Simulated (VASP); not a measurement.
Runs of VASP 6.6.1 on ZrF. The structure is that of space group Pm-3m (No. 221), or close to it. The cells are those of the table. The cell was generated, and may not be a known phase.

```tsv
task	spin	cell	k mesh	cutoff (eV)	gap on the mesh (eV)	pressure (GPa)
single point	off	a = 3.124 Å, 2 atoms	18 × 18 × 18	520	none	(a)
single point	off	a = 3.119 Å, 2 atoms	6 × 6 × 6	520	none	-0.5
single point	collinear	a = 3.119 Å, 2 atoms	6 × 6 × 6	520	none	-0.5
relaxation of cell and atoms	off	relaxed from a = 3.232 Å, 2 atoms	6 × 6 × 6	600	none	0.1
single point	off	a = 3.232 Å, 2 atoms	6 × 6 × 6	520	none	-7.9
```

Alike in all rows: level PBE; potentials or basis VASP PAW PBE potentials, release 64 (Zr_sv, F); smearing gaussian 0.1 eV.

Problem. Estimate the missing entries.

Solution. (a) -0.1.

Caveats: an odd number of electrons without spin polarisation forces a metal (at least some runs); a magnetic or distorted state may lie lower (at least some runs); the cell stands under tension (at least some runs).

A k mesh can miss the band edges, and the runs leave out spin-orbit coupling on Zr.

A gap of «none» marks levels without a gap at the run's occupations.

Wall times with 2 atoms in the input: PBE single point (4 runs), 4.8 to 53 s each; PBE cell relaxation, 15 s. They ran on one MPI rank of Intel Xeon 8481C. Launch command: `mpirun -np 1 vasp_std > vasp.out`. The times give a sense of scale, and aren't a controlled comparison. The hosts were shared with other jobs, which can slow a run.
